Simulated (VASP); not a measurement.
# Ni in VASP: notebook

Runs on Ni. Level: PBEsol. Tasks: single point, relaxation of cell and atoms.

Program: VASP 6.6.1. These are calculated values, not measurements. Logs are shortened: lines on timing, memory, paths and dates and some standing lists are left out, and cuts for length are marked.

### Step 1. The cell of the first run

The structure is cubic, space group Fm-3m (No. 225). The conventional cell has a = 3.592 Å, b = 3.592 Å, c = 3.592 Å, α = 90.00°, β = 90.00°, γ = 90.00°. Within 3.4 Å of Ni (site symmetry m-3m) lie 12 Ni at 2.54 Å.

### Step 2. Single point, PBEsol (volume scaled by 1.12)

INCAR reads:

```
SYSTEM = Ni
ALGO = Normal ; EDIFF = 1E-6
ENCUT = 520 ; GGA = PS
ISIF = 2 ; ISMEAR = -1
LASPH = .True. ; LCHARG = .False.
LREAL = .False. ; LWAVE = .False.
NBANDS = 11 ; NELM = 80
PREC = Accurate ; SIGMA = 0.1
```

KPOINTS reads:

```
k-points
0
Gamma
  26 26 26
  0 0 0
```

POSCAR reads:

```
Ni
1.0
    0.0000000000      1.7962463894      1.7962463894
    1.7962463894      0.0000000000      1.7962463894
    1.7962463894      1.7962463894      0.0000000000
Ni
1
Direct
    0.0000000000      0.0000000000      0.0000000000
```

Potentials or basis: VASP PAW PBE potentials, release 64 (Ni).

The run is started by

```sh
cat potpaw_PBE.64/Ni/POTCAR > POTCAR
mpirun -np 1 vasp_std > vasp.out
```

OUTCAR:

```text
SYSTEM = Ni
   EDIFF = 1E-6
   ENCUT = 520
   GGA = PS
   ISIF = 2
   ISMEAR = -1
   LASPH = .True.
   LREAL = .False.
   NELM = 80
   PREC = Accurate

 ion  position               nearest neighbor table
   1  0.000  0.000  0.000-

  LATTYP: Found a face centered cubic cell.
 ALAT       =     3.5924927788

  Lattice vectors:

 A1 = (   0.0000000000,   1.7962463894,   1.7962463894)
 A2 = (   1.7962463894,   0.0000000000,   1.7962463894)
 A3 = (   1.7962463894,   1.7962463894,   0.0000000000)

Analysis of symmetry for initial positions (statically):
[... 33 lines left out ...]
                                     Primitive cell

  volume of cell :      11.5912

  direct lattice vectors                    reciprocal lattice vectors
     0.000000000  1.796246389  1.796246389    -0.278358249  0.278358249  0.278358249
     1.796246389  0.000000000  1.796246389     0.278358249 -0.278358249  0.278358249
     1.796246389  1.796246389  0.000000000     0.278358249  0.278358249 -0.278358249

  length of vectors
     2.540276005  2.540276005  2.540276005     0.482130630  0.482130630  0.482130630

  position of ions in fractional coordinates (direct lattice)
     0.000000000  0.000000000  0.000000000

  ion indices of the primitive-cell ions
   primitive index   ion index
                 1           1

----------------------------------------------------------------------------------------

 KPOINTS: k-points

Automatic generation of k-mesh.
 Grid dimensions read from file:
 generate k-points for:   26   26   26

 Generating k-lattice:

  Cartesian coordinates                     Fractional coordinates (reciprocal lattice)
    -0.010706087  0.010706087  0.010706087     0.038461538  0.000000000  0.000000000
     0.010706087 -0.010706087  0.010706087     0.000000000  0.038461538  0.000000000
     0.010706087  0.010706087 -0.010706087     0.000000000  0.000000000  0.038461538

  Length of vectors
     0.018543486  0.018543486  0.018543486

  Shift w.r.t. Gamma in fractional coordinates (k-lattice)
     0.000000000  0.000000000  0.000000000

 Subroutine IBZKPT returns following result:
 ===========================================

 Found    511 irreducible k-points:

 Following reciprocal coordinates:
            Coordinates               Weight
  0.000000  0.000000  0.000000      1.000000
  0.038462  0.000000  0.000000      8.000000
  0.076923  0.000000  0.000000      8.000000
  0.115385  0.000000  0.000000      8.000000
  0.153846  0.000000  0.000000      8.000000
  0.192308  0.000000  0.000000      8.000000
[... 16 lines left out ...]
  0.346154  0.038462  0.000000     24.000000
  0.384615  0.038462  0.000000     24.000000
 [... further k-points ...]
   k-points           NKPTS =    511   k-points in BZ     NKDIM =    511   number of bands    NBANDS=     11
   number of dos      NEDOS =    301   number of ions     NIONS =      1
   total plane-waves  NPLWV =   8000
   dimension x,y,z NGX =    20 NGY =   20 NGZ =   20
   dimension x,y,z NGXF=    40 NGYF=   40 NGZF=   40
   ions per type =               1
   NGX,Y,Z   is equivalent  to a cutoff of  13.09, 13.09, 13.09 a.u.
   NGXF,Y,Z  is equivalent  to a cutoff of  26.18, 26.18, 26.18 a.u.
 SYSTEM =  Ni
   PREC   = accura    normal or accurate (medium, high low for compatibility)
   ISTART =      0    job   : 0-new  1-cont  2-samecut
   ICHARG =      2    charge: 1-file 2-atom 10-const
   ISPIN  =      1    spin polarized calculation?
   LNONCOLLINEAR =      F non collinear calculations
   LSORBIT =      F    spin-orbit coupling
   LASPH  =      T    aspherical Exc in radial PAW
   ENCUT  =  520.0 eV  38.22 Ry    6.18 a.u.   4.72  4.72  4.72*2*pi/ulx,y,z
   NELM   =     80;   NELMIN=  2; NELMDL= -5     # of ELM steps
   EDIFF  = 0.1E-05   stopping-criterion for ELM
   LREAL  =      F    real-space projection
   EDIFFG = 0.1E-04   stopping-criterion for IOM
   NSW    =      0    number of steps for IOM
   IBRION =     -1    ionic relax: 0-MD 1-quasi-New 2-CG
   NFREE  =      0    steps in history (QN), initial steepest desc. (CG)
   ISIF   =      2    stress and relaxation
   ISYM   =      2    0-nonsym 1-usesym 2-fastsym
   POTIM  = 0.5000    time-step for ionic-motion
   TEBEG  =    0.0;   TEEND  =   0.0 temperature during run
   PSTRESS=    0.0 pullay stress
   NELECT =      10.0000    total number of electrons
   NUPDOWN=      -1.0000    fix difference up-down
   EMIN   =  10.00;   EMAX   =-10.00  energy-range for DOS
   EFERMI =   0.00;   METHOD = LEGACY
   ISMEAR =    -1;   SIGMA  =   0.10  broadening in eV -4-tet -1-fermi 0-gaus
   EFERMI_NEDOS =   21; number of points for ismear=-14 and -15
   IALGO  =     38    algorithm
   IMIX   =      4    mixing-type and parameters
     AMIX     =   0.40;   BMIX     =  1.00
     AMIX_MAG =   1.60;   BMIX_MAG =  1.00
  volume/ion in A,a.u.               =      11.59        78.22
  Fermi-wavevector in a.u.,A,eV,Ry     =   1.558472  2.945084 33.046294  2.428834
  Thomas-Fermi vector in A             =   2.661971
   LORBIT       =      0    0 simple, 1 ext, 2 COOP (PROOUT), +10 PAW based schemes
   GGA     = PS    functional components
   LHFCALC =     F    Hartree Fock is set to
   AEXX    =    0.0000 exact exchange contribution
   IVDW    =     0    specifies the selected vdW correction
   LEPSILON=     F    determine dielectric tensor
   LRPA    =     F    only Hartree local field effects (RPA)
 non-spin polarized calculation
  energy-cutoff  :      520.00
  volume of cell :       11.59
 maximum number of plane-waves:       331
   NGX =  9   NGY =  9   NGZ =  9

 number of electron      10.0000000 magnetization

 number of electron       9.9999991 magnetization

 Free energy of the ion-electron system (eV)
  ---------------------------------------------------
  ext. energy  EPLUGINS =         0.00000000
  ---------------------------------------------------
  free energy    TOTEN  =        -6.04962637 eV

  energy without entropy =       -5.95662962  energy(sigma->0) =       -6.00312799

 E-fermi :   8.1581     XC(G=0): -13.0618

 val. band max:        8.1573239137   @ k =   0.3846   0.1154   0.0000
 cond. band min:       8.1592976358   @ k =   0.5000   0.2308   0.0000
 fundamental gap:      0.0019737222
 Fermi energy:         8.1580551161

 k-point     1 :       0.0000    0.0000    0.0000
  band No.  band energies     occupation
      1      -0.3092      2.00000
      2       6.4392      2.00000
      3       6.4392      2.00000
      4       6.4392      2.00000
      5       7.4516      1.99829
      6       7.4516      1.99829
      7      31.4172      0.00000
      8      34.8317      0.00000
      9      34.8317      0.00000
     10      34.8317      0.00000
     11      37.6298      0.00000

 k-point     2 :       0.0385    0.0000    0.0000
  band No.  band energies     occupation
      1      -0.2538      2.00000
      2       6.4246      2.00000
      3       6.4515      2.00000
      4       6.4515      2.00000
      5       7.4462      1.99838
      6       7.4462      1.99838
      7      31.2455      0.00000
      8      33.9236      0.00000
      9      34.6757      0.00000
     10      34.6757      0.00000
     11      37.8554      0.00000

 k-point     3 :       0.0769    0.0000    0.0000
  band No.  band energies     occupation
      1      -0.0886      2.00000
      2       6.3826      2.00000
      3       6.4863      2.00000
      4       6.4863      2.00000
      5       7.4323      1.99859
      6       7.4323      1.99859
      7      30.4337      0.00000
      8      32.8186      0.00000
      9      34.3147      0.00000
     10      34.3147      0.00000
     11      38.4098      0.00000

 k-point     4 :       0.1154    0.0000    0.0000
  band No.  band energies     occupation
      1       0.1834      2.00000
      2       6.3189      2.00000
      3       6.5365      2.00000
      4       6.5365      2.00000
      5       7.4167      1.99880
      6       7.4167      1.99880
      7      28.8202      0.00000
      8      32.3612      0.00000
      9      33.8950      0.00000
     10      33.8950      0.00000
     11      38.9208      0.00000

 k-point     5 :       0.1538    0.0000    0.0000
  band No.  band energies     occupation
      1       0.5563      2.00000
      2       6.2426      2.00000
      3       6.5892      2.00000
      4       6.5892      2.00000
      5       7.4115      1.99886
      6       7.4115      1.99886
      7      26.9211      0.00000
      8      32.1320      0.00000
      9      33.4877      0.00000
     10      33.4877      0.00000
     11      38.8745      0.00000

 k-point     6 :       0.1923    0.0000    0.0000
  band No.  band energies     occupation
      1       1.0202      2.00000
      2       6.1670      2.00000
      3       6.6271      2.00000
      4       6.6271      2.00000
      5       7.4330      1.99858
      6       7.4330      1.99858
      7      24.9841      0.00000
      8      31.9002      0.00000
      9      33.1204      0.00000
     10      33.1204      0.00000
     11      38.9045      0.00000

 k-point     7 :       0.2308    0.0000    0.0000
  band No.  band energies     occupation
      1       1.5593      2.00000
      2       6.1107      2.00000
      3       6.6360      2.00000
      4       6.6360      2.00000
      5       7.4932      1.99741
      6       7.4932      1.99741
      7      23.0806      0.00000
      8      31.6147      0.00000
      9      32.8027      0.00000
     10      32.8027      0.00000
     11      38.5978      0.00000

 k-point     8 :       0.2692    0.0000    0.0000
  band No.  band energies     occupation
      1       2.1464      2.00000
      2       6.1009      2.00000
      3       6.6147      2.00000
      4       6.6147      2.00000
      5       7.5902      1.99319
      6       7.5902      1.99319
      7      21.2405      0.00000
      8      31.2844      0.00000
      9      32.5370      0.00000
     10      32.5370      0.00000
     11      37.7326      0.00000
[... 141 lines left out ...]
 k-point    19 :       0.1923    0.0385    0.0000
  band No.  band energies     occupation
      1       0.9027      2.00000
      2       6.1678      2.00000
      3       6.6299      2.00000
      4       6.6348      2.00000
      5       7.3450      1.99941
      6       7.4959      1.99734
      7      25.6653      0.00000
      8      31.5508      0.00000
      9      32.0367      0.00000
     10      34.8551      0.00000
     11      37.3052      0.00000

 k-point    20 :       0.2308    0.0385    0.0000
  band No.  band energies     occupation
      1       1.4178      2.00000
      2       6.1019      2.00000
      3       6.6437      2.00000
      4       6.6538      2.00000
      5       7.3921      1.99906
      6       7.5511      1.99539
      7      23.7462      0.00000
      8      31.2735      0.00000
      9      31.6699      0.00000
     10      34.5995      0.00000
     11      36.9463      0.00000

 k-point    21 :       0.2692    0.0385    0.0000
  band No.  band energies     occupation
      1       1.9912      2.00000
      2       6.0703      2.00000
      3       6.6222      2.00000
      4       6.6435      2.00000
      5       7.4890      1.99752
      6       7.6386      1.98897
      7      21.8819      0.00000
      8      30.9791      0.00000
      9      31.3764      0.00000
     10      34.1982      0.00000
     11      36.5124      0.00000

 k-point    22 :       0.3077    0.0385    0.0000
  band No.  band energies     occupation
      1       2.5847      2.00000
      2       6.1069      2.00000
      3       6.5765      2.00000
      4       6.6101      2.00000
      5       7.6232      1.99053
      6       7.7481      1.96738
      7      20.0950      0.00000
      8      30.6788      0.00000
      9      31.1593      0.00000
     10      33.7052      0.00000
     11      36.0669      0.00000

 k-point    23 :       0.3462    0.0385    0.0000
  band No.  band energies     occupation
      1       3.1375      2.00000
      2       6.2590      2.00000
      3       6.5217      2.00000
      4       6.5643      2.00000
      5       7.7791      1.95580
      6       7.8637      1.89991
      7      18.4068      0.00000
      8      30.3897      0.00000
      9      31.0228      0.00000
     10      33.1684      0.00000
     11      35.6995      0.00000

 k-point    24 :       0.3846    0.0385    0.0000
  band No.  band energies     occupation
      1       3.5761      2.00000
      2       6.4647      2.00000
      3       6.5165      2.00000
      4       6.5739      2.00000
      5       7.9489      1.78012
      6       7.9699      1.73566
      7      16.8479      0.00000
      8      30.1298      0.00000
      9      30.9723      0.00000
     10      32.6328      0.00000
     11      35.4542      0.00000

 [... further k-points ...]
[... 5 lines left out ...]
  --------------------------------------------------------------------------------------
  -------------------------------------------------------------------------------------
  Total       -1.4151557     -1.4151557     -1.4151557      0.0000000     -0.0000000      0.0000000
  in kB     -195.6082089   -195.6082089   -195.6082089      0.0000000     -0.0000000      0.0000000
  external PRESSURE =    -195.6082089 kB  Pullay stress =       0.0000000 kB

 VOLUME and BASIS-vectors are now :
 -----------------------------------------------------------------------------
  energy-cutoff  :      520.00
  volume of cell :       11.59
      direct lattice vectors                 reciprocal lattice vectors
     0.000000000  1.796246389  1.796246389    -0.278358249  0.278358249  0.278358249
     1.796246389  0.000000000  1.796246389     0.278358249 -0.278358249  0.278358249
     1.796246389  1.796246389  0.000000000     0.278358249  0.278358249 -0.278358249

 POSITION                                       TOTAL-FORCE (eV/Angst)
 -----------------------------------------------------------------------------------
      0.00000      0.00000      0.00000        -0.000000      0.000000      0.000000
 -----------------------------------------------------------------------------------
    total drift:                               -0.000000     -0.000000     -0.000000

  FREE ENERGIE OF THE ION-ELECTRON SYSTEM (eV)
  ---------------------------------------------------
  free  energy   TOTEN  =        -6.0496263662 eV

  energy  without entropy=       -5.9566296230  energy(sigma->0) =       -6.00312799
```

Wall time 32 s (1 thread of AMD EPYC 9R45 (Zen 5), shared host); peak memory 0.15 GiB.

Results:

| Quantity | Value |
| --- | --- |
| Free energy | -6.0496 eV |
| Pressure | -19.6 GPa |
| Band gap on the k mesh | zero (band 5 reaches 8.28 eV, above the bottom of band 6 at 7.41 eV) |

Caveat: the cell differs from its parent crystal (volume scaled by 1.12); the PAW data sets were made with another functional, which shifts forces and pressure a little; the run has no spin polarisation.

### Step 3. Single point, PBEsol, non-collinear spin, zero start, spin-orbit coupling

This run uses another cell than the first one, of 10.35 Å³/atom, 0.893 times its volume.

INCAR reads:

```
SYSTEM = Ni
  ALGO = Normal
  EDIFF = 1E-7
  ENCUT = 520
  GGA = PS
  GGA_COMPAT = .False.
  ISIF = 2
  ISMEAR = -1
  LASPH = .True.
  LCHARG = .True.
  LMAXMIX = 4
  LNONCOLLINEAR = .True.
  LORBIT = 11
  LORBMOM = .True.
  LREAL = .False.
  LSORBIT = .True.
  LVHAR = .True.
  LWAVE = .False.
  MAGMOM = 0 0 0
  NBANDS = 21
  NELM = 150
  PREC = Accurate
  SIGMA = 0.1
```

KPOINTS reads:

```
k-points
0
Gamma
  16 16 16
  0 0 0
```

POSCAR reads:

```
Ni
1.0
    0.0000000000      1.7296566487      1.7296566487
    1.7296566487      0.0000000000      1.7296566487
    1.7296566487      1.7296566487      0.0000000000
Ni
1
Direct
    0.0000000000      0.0000000000      0.0000000000
```

Potentials or basis: VASP PAW PBE potentials, release 64 (Ni).

The run is started by

```sh
cat potpaw_PBE.64/Ni/POTCAR > POTCAR
mpirun -np 1 vasp_ncl > vasp.out
```

Run time: 33 s. Hardware: 1 thread of AMD EPYC 9R45 (Zen 5), shared host; peak memory 0.14 GiB.

The run converged. Its results:

```yaml
Free_energy: -6.1434 eV
Pressure: 0.2 GPa
Net_moment: 0.00 μB per cell
Valence_electrons_inside_the_program's_atomic_spheres: Ni 9.41
```

Moments on the atoms (μB; x, y, z):
```
Ni  0.00 0.00 0.00
```

Caveat: the PAW data sets were made with another functional, which shifts forces and pressure a little.

[end of part 1 of 3]
